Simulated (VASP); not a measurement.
A run of VASP 6.6.1 is set up as follows.

The input INCAR:

```
SYSTEM = CoSn
PREC = Accurate
ENCUT = 520
EDIFF = 1E-7
ISMEAR = 0
SIGMA = 0.05
LREAL = .False.
LASPH = .True.
NELM = 60
ALGO = Fast
ISIF = 2
LWAVE = .False.
LCHARG = .False.
GGA = PE
NBANDS = 44
```

KPOINTS

```
regular mesh
0
Gamma
  10 10 10
  0 0 0
```

File POSCAR:

```
CoSn
1.0
    5.2601561744      0.0000000000      0.0000000000
   -2.6300780872      4.5554288749      0.0000000000
    0.0000000000      0.0000000000      4.2028021347
Co Sn
3 3
Direct
    0.0000000000      0.5000000000      0.0000000000
    0.5000000000      0.5000000000      0.0000000000
    0.5000000000      0.0000000000      0.0000000000
    0.6666666667      0.3333333333      0.5000000000
    0.3333333333      0.6666666667      0.5000000000
    0.0000000000      0.0000000000      0.0000000000
```

Potentials or basis: VASP PAW PBE potentials, release 64 (Co, Sn_d).

Command:

```console
$ cat potpaw_PBE.64/Co/POTCAR potpaw_PBE.64/Sn_d/POTCAR > POTCAR
$ mpirun -np 1 vasp_std > vasp.out
```

(1) Estimate the pressure.

(2) What does it give for the band gap on the k mesh?

## Answers

(1) 2.7 GPa.

(2) zero (an odd number of electrons rules out a gap without spin polarisation).

Caveat: spin-orbit coupling is left out, which moves the levels of the heavy elements; the run has no spin polarisation.

Timing: the PBE single point behind this (6 atoms in its input) needed 3.4 min of wall time on one MPI rank of Intel Xeon 6975P-C (Granite Rapids). The host was shared, so the time is rough.
